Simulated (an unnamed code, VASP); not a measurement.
# Two plane-wave programs on Ti2C5

The input INCAR:

```
SYSTEM = Ti2C5
ALGO     = Normal         ! electronic algorithm
EDIFF    = 1E-7           ! SCF threshold, eV
EDIFFG   = -0.08          ! ionic threshold
ENCUT    = 600            ! plane-wave cutoff, eV
GGA      = PE             ! functional
GGA_COMPAT= .False.      
IBRION   = 2              ! ionic algorithm
ISIF     = 3              ! what is computed and relaxed
ISMEAR   = 0              ! smearing method
LASPH    = .True.         ! aspherical terms in the spheres
LCHARG   = .False.        ! write CHGCAR
LREAL    = .False.        ! projectors in reciprocal space
LWAVE    = .False.        ! write WAVECAR
NELM     = 120            ! most SCF steps
NELMIN   = 4            
NSW      = 36             ! ionic steps
PREC     = Accurate       ! precision mode
SIGMA    = 0.2            ! smearing width, eV
```

KPOINTS

```
k-points
0
Gamma
  6 6 2
  0 0 0
```

File POSCAR:

```
Ti2C5
1.0
    2.9141690600      0.0000000000      0.0000000000
   -1.4570845300      2.5237444300      0.0000000000
    0.0000000000      0.0000000000     10.7932187300
Ti C
2 5
Direct
    0.3333333300      0.6666666700      0.1300000000
    0.6666666700      0.3333333300      0.8700000000
    0.0000000000      0.0000000000      0.3400000000
    0.6666666700      0.3333333300      0.3400000000
    0.0000000000      0.0000000000      0.6600000000
    0.3333333300      0.6666666700      0.6600000000
    0.0000000000      0.0000000000      0.0000000000
```

Input for the unnamed code:

```yaml
crystal:
  lattice:
    - [2.91416906, 0.0, 0.0]
    - [-1.45708453, 2.52374443, 0.0]
    - [0.0, 0.0, 10.79321873]
  atoms:
    - { symbol: Ti, position: [0.33333333, 0.66666667, 0.13] }
    - { symbol: Ti, position: [0.66666667, 0.33333333, 0.87] }
    - { symbol: C, position: [0.0, 0.0, 0.34] }
    - { symbol: C, position: [0.66666667, 0.33333333, 0.34] }
    - { symbol: C, position: [0.0, 0.0, 0.66] }
    - { symbol: C, position: [0.33333333, 0.66666667, 0.66] }
    - { symbol: C, position: [0.0, 0.0, 0.0] }
basis:
  ecutwfc: 420
kpoints:
  mp_grid: { grid: [6, 6, 2] }
hamiltonian:
  xc: pbe
scf:
  occupations: { method: gaussian, width: 0.2 }
  lower_state_search: "off"
output:
  forces: true
  stress: true
  eigenvalues: true
relax:
  adjacent_minimum: "off"
  f_tol: 0.08
  max_steps: 16
  cell: { stress_tol: 0.8 }
```

Alike in both runs: task relaxation of cell and atoms; functional PBE; k mesh 6 × 6 × 2; occupations gaussian, width 0.2 eV; no spin polarisation.

|  | VASP | unnamed code |
| --- | --- | --- |
| version | VASP 6.6.1 | unnamed code |
| potentials or method | VASP PAW PBE potentials, release 64 (Ti_sv, C) | scalar-relativistic, plane waves, PAW |
| plane-wave cutoff (eV) | 600 | 420 |
| valence electrons in the cell | 44 | 44 |

|  | VASP | unnamed code | unnamed code less VASP |
| --- | --- | --- | --- |
| gap on the k mesh at the Fermi level, each at its own relaxed structure (eV) | none | none | - |
| relaxed volume (Å³/atom) | 9.09 | 9.42 | +0.330 |
| relaxed length of the cell vector where the two differ most in proportion (Å) | 10.130 | 10.477 | +0.3472 |

A gap of «none» marks a metal or a gap that the smearing closes.

The k mesh is coarse, so the values compare programs but aren't converged. Noted on VASP's run: the volume moved by over 15 %.

Cost of the runs:

- unnamed code: 29 s of wall time on 1 thread of an Intel Xeon Platinum 8259CL (Skylake/Cascade Lake), started by `dft run input.yaml --threads 1 --pin off --max-ram 2560MiB --backend cpu --events-out ev --progress --plain --runs-dir out`.

Each run was timed once on a shared host, so it is rough. The unnamed code's time covers its whole relaxation, of 7 steps. The unnamed code was a development build.
